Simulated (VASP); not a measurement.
Set up this calculation in VASP 6.6.1, as the native input.

| Item | Value |
| --- | --- |
| Task | single point |
| Functional | PBE |
| Potentials or basis | VASP PAW PBE potentials, release 64 (Ca_sv, Ti_sv, O) |
| Cutoff | 520 eV |
| k mesh | 4 × 4 × 4 |
| Occupations | gaussian, width 0.1 eV |
| Spin | collinear spin, ferrimagnetic start |
| Starting moments | [-0.12, 1.12, 1.12, -0.71, -0.71, -0.71, -0.71, -0.71, -0.71] μB |
| Dipole correction | no |
| Further INCAR settings | ALGO = Normal; EDIFF = 1e-06; NBANDS = 49 |

The structure of CaTi2O6 lies in POSCAR:

```
CaTi2O6
1.0
   -2.5880069401      2.5880069401      3.6632889412
    2.5880069401     -2.5880069401      3.6632889412
    2.5880069401      2.5880069401     -3.6632889412
Ca Ti O
1 2 6
Direct
    0.0000000000      0.0000000000      0.0000000000
    0.2500000000      0.7500000000      0.5000000000
    0.7500000000      0.2500000000      0.5000000000
    0.2756219307      0.2756219307      0.0000000000
    0.7243780693      0.7243780693      0.0000000000
    0.2758690561      0.2758690561      0.5517381122
    0.2758690561      0.7241309439      0.0000000000
    0.7241309439      0.7241309439      0.4482618878
    0.7241309439      0.2758690561      0.0000000000
```

The input as run:

INCAR

```
PREC     = Accurate       # precision mode
ENCUT    = 520            # plane-wave cutoff, eV
EDIFF    = 1E-6           # SCF threshold, eV
ISMEAR   = 0              # smearing method
SIGMA    = 0.1            # smearing width, eV
LREAL    = False          # projectors in reciprocal space
LASPH    = True           # aspherical terms in the spheres
NELM     = 150            # most SCF steps
ALGO     = Normal         # electronic algorithm
ISIF     = 2              # what is computed and relaxed
LWAVE    = False          # write WAVECAR
LCHARG   = False          # write CHGCAR
ISPIN    = 2              # spin polarisation
MAGMOM   = -0.12 1.12 1.12 -0.71 -0.71 -0.71 -0.71 -0.71 -0.71 # initial moments
LORBIT   = 11             # projections on sites
LMAXMIX  = 4              # l up to which the mixer works
GGA      = PE             # functional
NBANDS   = 49             # bands
```

KPOINTS

```
Automatic mesh
0
Gamma
  4 4 4
```

Potentials or basis: VASP PAW PBE potentials, release 64 (Ca_sv, Ti_sv, O).

Command:

```sh
$ cat potpaw_PBE.64/Ca_sv/POTCAR potpaw_PBE.64/Ti_sv/POTCAR potpaw_PBE.64/O/POTCAR > POTCAR
$ mpirun -np 1 vasp_std > vasp.out
```

It gave:

- Pressure: 0.7 GPa
- Largest force: 0.095 eV/Å
- Band gap on the k mesh: zero (filled and empty bands overlap)
- Net moment: -2.00 μB per cell
- Site moments: Ca -0.07; Ti +0.67; O -0.51 μB
- Valence electrons inside the program's atomic spheres: Ca 8.82; Ti 9.71; O 4.85, 4.84 (each value once)

Caveat: the k points lie up to 0.37 Å⁻¹ apart; semilocal functionals often make such compounds metallic where correlation or magnetic order opens a gap, which also shifts bond lengths.

Wall time 3.1 min on 1 thread of Intel(R) Xeon(R) Platinum 8488C (Sapphire Rapids) (shared host), peak memory 0.33 GiB.
